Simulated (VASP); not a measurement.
A run of VASP 6.6.1 is set up as follows.

File INCAR:

```
SYSTEM = ZrTaZn4
PREC = Accurate
ENCUT = 520
EDIFF = 1E-7
ISMEAR = 0
SIGMA = 0.1
LREAL = .False.
LASPH = .True.
NELM = 100
ALGO = Fast
ISIF = 2
LWAVE = .False.
LCHARG = .True.
GGA = PE
LELF = .True.
LVHAR = .True.
NBANDS = 44
```

Contents of KPOINTS:

```
Automatic mesh
0
Gamma
  10 10 10
  0 0 0
```

Contents of POSCAR:

```
ZrTaZn4
1.0
    0.0000000000      3.6245633173      3.6245633173
    3.6245633173      0.0000000000      3.6245633173
    3.6245633173      3.6245633173      0.0000000000
Zr Ta Zn
1 1 4
Direct
    0.7500000000      0.7500000000      0.7500000000
    0.0000000000      0.0000000000      0.0000000000
    0.8762023202      0.3745992266      0.3745992266
    0.3745992266      0.3745992266      0.3745992266
    0.3745992266      0.8762023202      0.3745992266
    0.3745992266      0.3745992266      0.8762023202
```

Potentials or basis: VASP PAW PBE potentials, release 64 (Zr_sv, Ta_pv, Zn).

The run is started by

```console
$ cat potpaw_PBE.64/Zr_sv/POTCAR potpaw_PBE.64/Ta_pv/POTCAR potpaw_PBE.64/Zn/POTCAR > POTCAR
$ mpirun -np 1 vasp_std > vasp.out
```

(1) Predict the band gap on the k mesh.

(2) Estimate the pressure.

## Answers

(1) zero (an odd number of electrons rules out a gap without spin polarisation).

(2) 0.4 GPa.

Caveat: spin-orbit coupling is left out, which moves the levels of the heavy elements.

Run time: the PBE single point behind this (6 atoms in its input) took 3.9 min of wall time on one MPI rank of AMD EPYC 9R45 (Zen 5). The host was shared with other jobs, which can slow a run.
